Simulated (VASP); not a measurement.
# Al20O in VASP: single point with LDA

Aim: the single point of Al20O with LDA.

All numbers are computed with VASP 6.6.1; they aren't measurements. Logs are shortened: lines on timing, memory, paths and dates and some standing lists are left out, and cuts for length are marked.

### Step 1. The cell of the first run

The cell holds a slab with vacuum, 21 atoms: a = 8.100 Å, b = 5.728 Å, c = 16.728 Å, α = 90.00°, β = 90.00°, γ = 90.00°.

### Step 2. Single point, LDA

INCAR

```
  PREC = Accurate
  ENCUT = 520
  EDIFF = 1E-6
  ISMEAR = 0
  SIGMA = 0.1
  LREAL = Auto
  LASPH = True
  NELM = 80
  ALGO = Normal
  ISIF = 2
  LWAVE = False
  LCHARG = False
  NBANDS = 49
```

KPOINTS

```
regular mesh
0
Gamma
  3 4 1
```

POSCAR

```
Al20O
1.0
    8.1000000000      0.0000000000      0.0000000000
    0.0000000000      5.7275650000      0.0000000000
    0.0000000000      0.0000000000     16.7275650000
Al O
20 1
Direct
    0.0000000000      0.0000000000      0.0597816239
    0.5000000000      0.0000000000      0.0597816239
    0.0000000000      0.5000000873      0.0597816239
    0.5000000000      0.5000000873      0.0597816239
    0.2500000000      0.2499999564      0.1453823076
    0.7500000000      0.2499999564      0.1453823076
    0.2500000000      0.7500000436      0.1453823076
    0.7500000000      0.7500000436      0.1453823076
    0.0016438272      0.0011009914      0.2236305165
    0.4985162963      0.0035020118      0.2230692871
    0.0016444444      0.4988633040      0.2236626192
    0.4985381481      0.4965879916      0.2230548798
    0.2440448148      0.2500816665      0.3192661335
    0.7419087654      0.2500687465      0.3084464475
    0.2499802469      0.7500168047      0.3064565584
    0.7373970370      0.7499626805      0.3061023526
   -0.0127170370     -0.0166974971      0.3825293161
    0.4985198765     -0.0021937769      0.3846193992
   -0.0128155556      0.5165320690      0.3827386114
    0.4984823457      0.5022448458      0.3846348826
    0.0975686420      1.2498763436      0.4071322993
```

Potentials or basis: VASP PAW LDA potentials, release 64 (Al, O).

On the command line:

```bash
$ cat potpaw_LDA.64/Al/POTCAR potpaw_LDA.64/O/POTCAR > POTCAR
$ mpirun -np 1 vasp_std > vasp.out
```

OUTCAR:

```text
PREC = Accurate
   ENCUT = 520
   EDIFF = 1E-6
   ISMEAR = 0
   LREAL = Auto
   LASPH = True
   NELM = 80
   ISIF = 2

 ion  position               nearest neighbor table
   1  0.000  0.000  0.060-   9 2.74   3 2.86   6 2.86   7 2.86   8 2.86   5 2.86   3 2.86
   2  0.500  0.000  0.060-  10 2.73   4 2.86   6 2.86   7 2.86   8 2.86   5 2.86   4 2.86
   3  0.000  0.500  0.060-  11 2.74   1 2.86   8 2.86   7 2.86   6 2.86   5 2.86   1 2.86
   4  0.500  0.500  0.060-  12 2.73   2 2.86   8 2.86   7 2.86   6 2.86   5 2.86   2 2.86
   5  0.250  0.250  0.145-  10 2.78  12 2.78   9 2.79  11 2.79   7 2.86   2 2.86   1 2.86   4 2.86
                             3 2.86   7 2.86  13 2.91
   6  0.750  0.250  0.145-  14 2.73  10 2.80  12 2.80   9 2.81  11 2.81   8 2.86   1 2.86   2 2.86
                             3 2.86   4 2.86   8 2.86
   7  0.250  0.750  0.145-  15 2.69   9 2.80  11 2.80  12 2.80  10 2.80   5 2.86   3 2.86   4 2.86
                             1 2.86   2 2.86   5 2.86
   8  0.750  0.750  0.145-  16 2.69   9 2.82  11 2.82  12 2.82  10 2.82   6 2.86   3 2.86   4 2.86
                             1 2.86   2 2.86   6 2.86
   9  0.002  0.001  0.224-  17 2.66   1 2.74   5 2.79   7 2.80   6 2.81   8 2.82  15 2.83  11 2.85
                            11 2.88  13 2.91  14 2.91  16 2.92
  10  0.499  0.004  0.223-  18 2.70   2 2.73   5 2.78  16 2.79   6 2.80   7 2.80  14 2.81   8 2.82
                            12 2.82  15 2.85  12 2.90  13 2.97
  11  0.002  0.499  0.224-  19 2.67   3 2.74   5 2.79   7 2.80   6 2.81   8 2.82  15 2.83   9 2.85
[... 13 lines left out ...]
  18  0.499  0.998  0.385-  10 2.70  16 2.74  13 2.74  14 2.76  15 2.79  20 2.84  20 2.89
  19  0.987  0.517  0.383-  21 1.82  11 2.67  17 2.67  16 2.74  13 2.79  14 2.80  15 2.82  17 3.05

  20  0.498  0.502  0.385-  12 2.70  16 2.74  13 2.74  14 2.76  15 2.79  18 2.84  18 2.89
  21  0.098  0.250  0.407-  19 1.82  17 1.82  13 1.89

  LATTYP: Found a simple orthorhombic cell.
 ALAT       =     5.7275650000
 B/A-ratio  =     1.4142135445
 C/A-ratio  =     2.9205369123

  Lattice vectors:

 A1 = (   0.0000000000,  -5.7275650000,   0.0000000000)
 A2 = (   8.1000000000,   0.0000000000,   0.0000000000)
 A3 = (   0.0000000000,   0.0000000000,  16.7275650000)

Analysis of symmetry for initial positions (statically):
=====================================================================
 Subroutine PRICEL returns:
 Original cell was already a primitive cell.

 Routine SETGRP: Setting up the symmetry group for a
 simple orthorhombic supercell.

 Subroutine GETGRP returns: Found  1 space group operations
 (whereof  1 operations were pure point group operations)
 out of a pool of  8 trial point group operations.

The static configuration has the point symmetry C_1 .

[... 141 lines left out ...]
   TEBEG  =    0.0;   TEEND  =   0.0 temperature during run
   PSTRESS=    0.0 pullay stress
   NELECT =      66.0000    total number of electrons
   NUPDOWN=      -1.0000    fix difference up-down
   EMIN   =  10.00;   EMAX   =-10.00  energy-range for DOS
   EFERMI =   0.00;   METHOD = LEGACY
   ISMEAR =     0;   SIGMA  =   0.10  broadening in eV -4-tet -1-fermi 0-gaus
   EFERMI_NEDOS =   21; number of points for ismear=-14 and -15
   IALGO  =     38    algorithm
   IMIX   =      4    mixing-type and parameters
     AMIX     =   0.40;   BMIX     =  1.00
     AMIX_MAG =   1.60;   BMIX_MAG =  1.00
  volume/ion in A,a.u.               =      36.95       249.38
  Fermi-wavevector in a.u.,A,eV,Ry     =   0.719935  1.360481  7.051995  0.518307
  Thomas-Fermi vector in A             =   1.809259
   LORBIT       =      0    0 simple, 1 ext, 2 COOP (PROOUT), +10 PAW based schemes
   GGA     = CA    functional components
   LHFCALC =     F    Hartree Fock is set to
   AEXX    =    0.0000 exact exchange contribution
   IVDW    =     0    specifies the selected vdW correction
   LEPSILON=     F    determine dielectric tensor
   LRPA    =     F    only Hartree local field effects (RPA)
 non-spin polarized calculation
 Gauss-broadening in eV      SIGMA  =   0.10
  energy-cutoff  :      520.00
  volume of cell :      776.05
 maximum number of plane-waves:     20916
   NGX = 31   NGY = 21   NGZ = 63

 number of electron      66.0000003 magnetization

 Free energy of the ion-electron system (eV)
  ---------------------------------------------------
  ext. energy  EPLUGINS =         0.00000000
  ---------------------------------------------------
  free energy    TOTEN  =       -86.98000287 eV

  energy without entropy =      -86.92217393  energy(sigma->0) =      -86.95108840

 E-fermi :   1.0345     XC(G=0):  -5.6235

 val. band max:        1.0255634571   @ k =   0.0000   0.2500   0.0000
 cond. band min:       1.0362471756   @ k =   0.3333   0.0000   0.0000
 fundamental gap:      0.0106837185
 Fermi energy:         1.0345311651

 k-point     1 :       0.0000    0.0000    0.0000
  band No.  band energies     occupation
      1     -19.0526      2.00000
      2      -9.5735      2.00000
      3      -7.7148      2.00000
      4      -7.4815      2.00000
      5      -7.3519      2.00000
      6      -6.5164      2.00000
[... 325 lines left out ...]
     44       3.3505      0.00000
     45       3.3964      0.00000
 [bands above 45 left out]

------------------------ aborting loop because EDIFF is reached ----------------------------------------

  FORCE on cell =-STRESS in cart. coord.  units (eV):
  Direction    XX          YY          ZZ          XY          YZ          ZX
  --------------------------------------------------------------------------------------
  -------------------------------------------------------------------------------------
  Total       -3.5977115    -10.2093893     -1.3214815      0.0005053      0.0010333     -0.2112817
  in kB       -7.4276109    -21.0776689     -2.7282484      0.0010431      0.0021332     -0.4361991
  external PRESSURE =     -10.4111761 kB  Pullay stress =       0.0000000 kB

 VOLUME and BASIS-vectors are now :
 -----------------------------------------------------------------------------
  energy-cutoff  :      520.00
  volume of cell :      776.05
      direct lattice vectors                 reciprocal lattice vectors
     8.100000000  0.000000000  0.000000000     0.123456790  0.000000000  0.000000000
     0.000000000  5.727565000  0.000000000     0.000000000  0.174594265  0.000000000
     0.000000000  0.000000000 16.727565000     0.000000000  0.000000000  0.059781564

 POSITION                                       TOTAL-FORCE (eV/Angst)
 -----------------------------------------------------------------------------------
      0.00000      0.00000      1.00000         0.042380      0.116503      0.305080
      4.05000      0.00000      1.00000         0.030816     -0.069872      0.203516
      0.00000      2.86378      1.00000         0.042292     -0.116521      0.306255
      4.05000      2.86378      1.00000         0.030604      0.070069      0.203467
      2.02500      1.43189      2.43189        -0.076390      0.000409     -0.116458
      6.07500      1.43189      2.43189        -0.073548     -0.000152     -0.315869
[... 13 lines left out ...]
      4.03771      2.87664      6.43400         0.003620      0.001409      0.006622
      0.79031      1.43118      6.81033         0.033251      0.000493      0.052928
 -----------------------------------------------------------------------------------
    total drift:                               -0.004204     -0.000897      0.001285

  FREE ENERGIE OF THE ION-ELECTRON SYSTEM (eV)
  ---------------------------------------------------
  free  energy   TOTEN  =       -86.9800028698 eV

  energy  without entropy=      -86.9221739267  energy(sigma->0) =      -86.95108840
```

OSZICAR:

```text
N       E                     dE             d eps       ncg     rms          rms(c)
DAV:   1     0.237399737209E+03    0.23740E+03   -0.21044E+04   686   0.992E+02
DAV:   2    -0.560307619046E+02   -0.29343E+03   -0.27361E+03   841   0.173E+02
DAV:   3    -0.925470332562E+02   -0.36516E+02   -0.35668E+02  1020   0.551E+01
DAV:   4    -0.939672612143E+02   -0.14202E+01   -0.14149E+01   868   0.123E+01
[... 15 lines left out ...]
DAV:  20    -0.869799710773E+02   -0.73047E-04   -0.27750E-05   828   0.215E-02    0.292E-02
DAV:  21    -0.869799940560E+02   -0.22979E-04   -0.12308E-04   818   0.512E-02    0.385E-03
DAV:  22    -0.869800011395E+02   -0.70835E-05   -0.18583E-05   828   0.218E-02    0.299E-03
DAV:  23    -0.869800022060E+02   -0.10666E-05   -0.10275E-06   532   0.430E-03    0.217E-03
DAV:  24    -0.869800028698E+02   -0.66374E-06   -0.28904E-07   554   0.245E-03
   1 F= -.86980003E+02 E0= -.86951088E+02  d E =-.578289E-01
```

stdout:

```text
POSCAR found type information on POSCAR AlO
 POSCAR found :  2 types and      21 ions
 scaLAPACK will be used
 LDA part: xc-table for (Slater(with rela. corr.)+CA(PZ))
 , standard interpolation
 POSCAR, INCAR and KPOINTS ok, starting setup
 FFT: planning ... GRIDC
 FFT: planning ... GRID_SOFT
 FFT: planning ... GRID
 WAVECAR not read
 entering main loop
```

Run time: 8.8 min. Hardware: 1 thread of Intel Xeon 6975P-C (Granite Rapids), shared host; peak memory 0.62 GiB.

What came out:

| Item | Value |
| --- | --- |
| Free energy | -86.9800 eV |
| Largest force | 0.333 eV/Å |
| Band gap on the k mesh | zero (bands 33 and 34 overlap by 0.27 eV) |

Forces in eV/Å, atoms in the order of the input:
```
Al   0.042  0.117  0.305
Al   0.031 -0.070  0.204
Al   0.042 -0.117  0.306
Al   0.031  0.070  0.203
Al  -0.076  0.000 -0.116
Al  -0.074  0.000 -0.316
Al   0.092  0.000 -0.320
Al  -0.082  0.000 -0.304
Al  -0.005  0.002 -0.001
Al   0.002  0.002 -0.001
Al  -0.005  0.000  0.004
Al   0.000 -0.003  0.000
Al   0.021  0.000 -0.029
Al   0.001 -0.001  0.002
Al  -0.001 -0.001  0.009
Al   0.001  0.001  0.000
Al  -0.030 -0.058  0.001
Al   0.003 -0.001  0.007
Al  -0.030  0.058 -0.013
Al   0.004  0.001  0.007
O    0.033  0.000  0.053
```

Levels at points of the mesh, in eV from the Fermi level:
| k point | band 30 | band 31 | band 32 | band 33 | band 34 | band 35 | band 36 | band 37 |
| --- | --- | --- | --- | --- | --- | --- | --- | --- |
| (0.00, 0.00, 0.00) | -1.04 | -1.04 | -0.64 | -0.26 | 0.20 | 0.48 | 0.56 | 0.84 |
| (0.00, 0.50, 0.00) | -0.13 | -0.08 | 0.12 | 0.20 | 0.49 | 0.65 | 0.88 | 0.89 |

Caveat: there is no dipole correction, which matters where the two faces differ.
